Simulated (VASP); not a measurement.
## InAs: single point with LDA

System: InAs, a slab with vacuum.

```xyz
2
Lattice="4.2553 0.0000 0.0000 -2.1277 3.6852 0.0000 0.0000 0.0000 24.6000" Properties=species:S:1:pos:R:3 pbc="T T T"
In    0.0000    2.4568    7.8865
As    2.1277    1.2284    8.5135
```

```yaml
Program: VASP 6.6.1
Task: single point
Functional: LDA
Potentials_or_basis: VASP PAW LDA potentials, release 64 (In_d, As)
Cutoff: 400 eV
k_mesh: 6 × 6 × 1
Occupations: fermi-dirac, width 0.02 eV
Spin: no spin polarisation
```

- Band gap on the k mesh: 0.85 eV

Forces on the atoms (eV/Å):
```
In   0.000  0.000 -0.002
As   0.000  0.000  0.002
```

Levels at points of the mesh, in eV from the valence-band top:
```
           k point  band 6  band 7  band 8  band 9  band 10  band 11  band 12  band 13
(0.00, 0.00, 0.00)  -10.67   -2.34    0.00    0.00     0.85     3.30     4.94     5.03
(0.50, 0.00, 0.00)   -9.46   -5.29   -1.37   -0.50     1.73     2.64     5.91     6.77
```

Wall time 66 s on 1 thread of Intel Xeon 8481C (shared host), peak memory 0.28 GiB.

Caveat: spin-orbit coupling is left out, which moves the levels of the heavy elements.
